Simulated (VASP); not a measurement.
Input of a VASP 6.6.1 run:

File POSCAR:

```
MgO2
1.0
    1.6047610160      0.9265092046      3.3192799312
   -1.6047610160      0.9265092046      3.3192799312
    0.0000000000     -1.8530184092      3.3192799312
Mg O
1 2
Direct
    0.0000000000      0.0000000000      0.0000000000
    0.4287860000      0.4287860000      0.4287860000
    0.5712140000      0.5712140000      0.5712140000
```

INCAR.step1

```
ALGO = Normal
EDIFF = 1E-5
ENCUT = 920
GGA = PE
GGA_COMPAT = F
ISMEAR = 0
LASPH = T
LCHARG = F
LREAL = F
LWAVE = T
NBANDS = 18
NELM = 120
PREC = Accurate
SIGMA = 0.05
```

Contents of INCAR.step2:

```
ALGO = Normal
EDIFF = 1E-6
ENCUT = 920
GGA_COMPAT = F
ISIF = 2
ISMEAR = 0
ISTART = 1
LASPH = T
LCHARG = T
LELF = T
LMIXTAU = T
LREAL = F
LVHAR = T
LWAVE = F
METAGGA = R2SCAN
NBANDS = 18
NELM = 120
PREC = Accurate
SIGMA = 0.05
```

KPOINTS

```
k-points
0
Gamma
  12 12 12
```

Potentials or basis: VASP PAW PBE potentials, release 64 (Mg_sv, O).

Launch:

```bash
$ cat potpaw_PBE.64/Mg_sv/POTCAR potpaw_PBE.64/O/POTCAR > POTCAR
$ cp INCAR.step1 INCAR
$ mpirun -np 1 vasp_std > vasp.out
$ cp INCAR.step2 INCAR
$ mpirun -np 1 vasp_std > vasp.out
```

Problem. Estimate the pressure.

Solution. 6.3 GPa.

Problem. Estimate the band gap on the k mesh.

Solution. 3.89 eV (least direct gap 4.01 eV).

Forces in eV/Å, atoms in the order of the input:
```
Mg   0.000  0.000  0.000
O    0.000  0.000 -1.807
O    0.000  0.000  1.807
```

Caveat: the cell differs from its parent crystal (strain +0.000 along x and y, -0.050 along z); the stress differs along the axes, from -4 to 26 GPa; the PAW data sets were made with another functional, which shifts forces and pressure a little. A k mesh can miss the band edges.

The r2SCAN single point behind this (3 atoms in its input) needed 27 min of wall time on one MPI rank of Intel Xeon Platinum 8259CL (Skylake/Cascade Lake). The host was shared with other jobs.
